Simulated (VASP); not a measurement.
# GaN (P1) in VASP: single point with PBE

Aim: the single point of GaN with PBE.

Everything below comes from runs of VASP 6.6.1. Logs are shortened: lines on timing, memory, paths and dates and some standing lists are left out, and cuts for length are marked.

## Step 1: The cell of the first run

The typed cell holds 8 atoms: a = 4.548 Å, b = 4.548 Å, c = 4.548 Å, α = 90.00°, β = 90.00°, γ = 90.00°.

## Step 2: Single point, PBE (atoms moved at random)

INCAR

```
ALGO = Normal
EDIFF = 1E-7
ENCUT = 520
GGA = PE
ISIF = 2
ISMEAR = 0
LASPH = T
LCHARG = T
LELF = T
LREAL = F
LVHAR = T
LWAVE = F
NBANDS = 46
NELM = 80
PREC = Accurate
SIGMA = 0.05
```

KPOINTS

```
k-points
0
Gamma
  6 6 6
```

POSCAR

```
GaN
1.0
    4.5484769880      0.0000000000      0.0000000000
    0.0000000000     -4.5484769880      0.0000000000
    0.0000000000      0.0000000000     -4.5484769880
Ga N
4 4
Direct
   -0.0095885909     -0.0357913049     -0.0001728088
    0.5550081516      0.5414260130     -0.0481813256
    0.4236442025     -0.1212539963      0.4376828574
   -0.0159570152      0.5450688953      0.4559402160
    0.7253863947      0.7757562117      0.7865529116
    0.3113871434      0.2460636947      0.7900798322
    0.2883912650      0.7805283673      0.1970385332
    0.7217284488      0.2682021191      0.3810597840
```

Potentials or basis: VASP PAW PBE potentials, release 64 (Ga_d, N).

Started as:

```
$ cat potpaw_PBE.64/Ga_d/POTCAR potpaw_PBE.64/N/POTCAR > POTCAR
$ mpirun -np 1 vasp_std > vasp.out
```

OUTCAR:

```text
EDIFF = 1E-7
   ENCUT = 520
   GGA = PE
   ISIF = 2
   ISMEAR = 0
   LASPH = T
   LREAL = F
   NELM = 80
   PREC = Accurate

 ion  position               nearest neighbor table
   1  0.990  0.964  1.000-   5 1.77   7 1.83   6 2.16   2 2.77   4 2.82   3 2.83
   2  0.555  0.541  0.952-   5 1.52   6 1.89   7 1.97   3 2.76   1 2.77   3 2.86
   3  0.424  0.879  0.438-   7 1.33   5 2.15   8 2.25   4 2.51   2 2.76   1 2.83   2 2.86
   4  0.984  0.545  0.456-   8 1.77   7 2.11   5 2.18   3 2.51   1 2.82
   5  0.725  0.776  0.787-   2 1.52   1 1.77   3 2.15   4 2.18
   6  0.311  0.246  0.790-   2 1.89   1 2.16
   7  0.288  0.781  0.197-   3 1.33   1 1.83   2 1.97   4 2.11
   8  0.722  0.268  0.381-   4 1.77   3 2.25

  LATTYP: Found a simple cubic cell.
 ALAT       =     4.5484769880

  Lattice vectors:

 A1 = (   4.5484769880,   0.0000000000,   0.0000000000)
 A2 = (   0.0000000000,  -4.5484769880,   0.0000000000)
 A3 = (   0.0000000000,   0.0000000000,  -4.5484769880)

Analysis of symmetry for initial positions (statically):
=====================================================================
 Subroutine PRICEL returns:
 Original cell was already a primitive cell.

 Routine SETGRP: Setting up the symmetry group for a
 simple cubic supercell.

 Subroutine GETGRP returns: Found  1 space group operations
 (whereof  1 operations were pure point group operations)
 out of a pool of 48 trial point group operations.

The static configuration has the point symmetry C_1 .

Analysis of symmetry for dynamics (positions and initial velocities):
=====================================================================
 Subroutine PRICEL returns:
 Original cell was already a primitive cell.

 Routine SETGRP: Setting up the symmetry group for a
 simple cubic supercell.

 Subroutine GETGRP returns: Found  1 space group operations
 (whereof  1 operations were pure point group operations)
 out of a pool of 48 trial point group operations.

The dynamic configuration has the point symmetry C_1 .

 Subroutine INISYM returns: Found  1 space group operations
 (whereof  1 operations are pure point group operations),
 and found     1 'primitive' translations

----------------------------------------------------------------------------------------

                                     Primitive cell

  volume of cell :      94.1018

  direct lattice vectors                    reciprocal lattice vectors
     4.548476988  0.000000000  0.000000000     0.219853811  0.000000000  0.000000000
     0.000000000 -4.548476988  0.000000000     0.000000000 -0.219853811  0.000000000
     0.000000000  0.000000000 -4.548476988     0.000000000  0.000000000 -0.219853811
[... 107 lines left out ...]
   NELECT =      72.0000    total number of electrons
   NUPDOWN=      -1.0000    fix difference up-down
   EMIN   =  10.00;   EMAX   =-10.00  energy-range for DOS
   EFERMI =   0.00;   METHOD = LEGACY
   ISMEAR =     0;   SIGMA  =   0.05  broadening in eV -4-tet -1-fermi 0-gaus
   EFERMI_NEDOS =   21; number of points for ismear=-14 and -15
   IALGO  =     38    algorithm
   IMIX   =      4    mixing-type and parameters
     AMIX     =   0.40;   BMIX     =  1.00
     AMIX_MAG =   1.60;   BMIX_MAG =  1.00
  volume/ion in A,a.u.               =      11.76        79.38
  Fermi-wavevector in a.u.,A,eV,Ry     =   1.497337  2.829557 30.504523  2.242019
  Thomas-Fermi vector in A             =   2.609238
   LORBIT       =      0    0 simple, 1 ext, 2 COOP (PROOUT), +10 PAW based schemes
   GGA     = PE    functional components
   LHFCALC =     F    Hartree Fock is set to
   AEXX    =    0.0000 exact exchange contribution
   IVDW    =     0    specifies the selected vdW correction
   LEPSILON=     F    determine dielectric tensor
   LRPA    =     F    only Hartree local field effects (RPA)
 non-spin polarized calculation
 Gauss-broadening in eV      SIGMA  =   0.05
  energy-cutoff  :      520.00
  volume of cell :       94.10
 maximum number of plane-waves:      2560
 NGX is ok and might be reduce to    36
   NGX = 17   NGY = 17   NGZ = 17

 number of electron      72.0000000 magnetization

 Free energy of the ion-electron system (eV)
  ---------------------------------------------------
  ext. energy  EPLUGINS =         0.00000000
  ---------------------------------------------------
  free energy    TOTEN  =       -32.29452762 eV

  energy without entropy =      -32.29412331  energy(sigma->0) =      -32.29432546

 E-fermi :   6.1829     XC(G=0): -11.5484

 val. band max:        6.1781645875   @ k =   0.0000   0.0000   0.0000
 cond. band min:       6.2746119013   @ k =   0.1667   0.0000   0.0000
 fundamental gap:      0.0964473138
 Fermi energy:         6.1829400810

 k-point     1 :       0.0000    0.0000    0.0000
  band No.  band energies     occupation
      1     -14.5986      2.00000
      2     -12.2435      2.00000
      3     -10.6387      2.00000
      4     -10.4869      2.00000
      5      -9.9844      2.00000
      6      -9.8655      2.00000
[... 1165 lines left out ...]
     45      13.1837      0.00000
     46      14.3784      0.00000

 [... further k-points ...]

------------------------ aborting loop because EDIFF is reached ----------------------------------------

  FORCE on cell =-STRESS in cart. coord.  units (eV):
  Direction    XX          YY          ZZ          XY          YZ          ZX
  --------------------------------------------------------------------------------------
  -------------------------------------------------------------------------------------
  Total       25.1024384     17.1322440     42.3144968    -17.5361396      6.4674924    -15.8598391
  in kB      427.3940648    291.6935516    720.4465363   -298.5702775    110.1155127   -270.0295884
  external PRESSURE =     479.8447175 kB  Pullay stress =       0.0000000 kB

 VOLUME and BASIS-vectors are now :
 -----------------------------------------------------------------------------
  energy-cutoff  :      520.00
  volume of cell :       94.10
      direct lattice vectors                 reciprocal lattice vectors
     4.548476988  0.000000000  0.000000000     0.219853811  0.000000000  0.000000000
     0.000000000 -4.548476988  0.000000000     0.000000000 -0.219853811  0.000000000
     0.000000000  0.000000000 -4.548476988     0.000000000  0.000000000 -0.219853811

 POSITION                                       TOTAL-FORCE (eV/Angst)
 -----------------------------------------------------------------------------------
      4.50486     -4.38568     -4.54769         1.258487     -5.971408      0.472152
      2.52444     -2.46266     -4.32933        -7.908256     13.518292     -7.468688
      1.92694     -3.99696     -1.99079        20.256782    -17.669959    -34.055466
      4.47590     -2.47923     -2.07383         1.286231      1.968883     -2.452204
      3.29940     -3.52851     -3.57762         7.003879     -8.223136      9.863765
      1.41634     -1.11922     -3.59366        -3.021835      0.756571      1.249270
      1.31174     -3.55022     -0.89623       -18.310523     14.091302     28.791149
      3.28277     -1.21991     -1.73324        -0.564765      1.529454      3.600020
 -----------------------------------------------------------------------------------
    total drift:                               -0.000283      0.001451     -0.000272

  FREE ENERGIE OF THE ION-ELECTRON SYSTEM (eV)
  ---------------------------------------------------
  free  energy   TOTEN  =       -32.2945276166 eV

  energy  without entropy=      -32.2941233056  energy(sigma->0) =      -32.29432546
```

Wall time 5.7 min (1 thread of Intel Xeon Platinum 8559C (Emerald Rapids), shared host); peak memory 0.45 GiB.

Results:

| Item | Value |
| --- | --- |
| Free energy | -32.2945 eV |
| Pressure | 48.0 GPa |
| Largest force | 43.386 eV/Å |

Forces on the atoms (eV/Å):
```
Ga    1.258  -5.971   0.472
Ga   -7.908  13.518  -7.469
Ga   20.257 -17.670 -34.055
Ga    1.286   1.969  -2.452
N     7.004  -8.223   9.864
N    -3.022   0.757   1.249
N   -18.311  14.091  28.791
N    -0.565   1.529   3.600
```

Caveat: the cell differs from its parent crystal (atoms moved at random); forces of over 1 eV/Å act on the atoms, so gaps and moduli don't describe the material at rest.
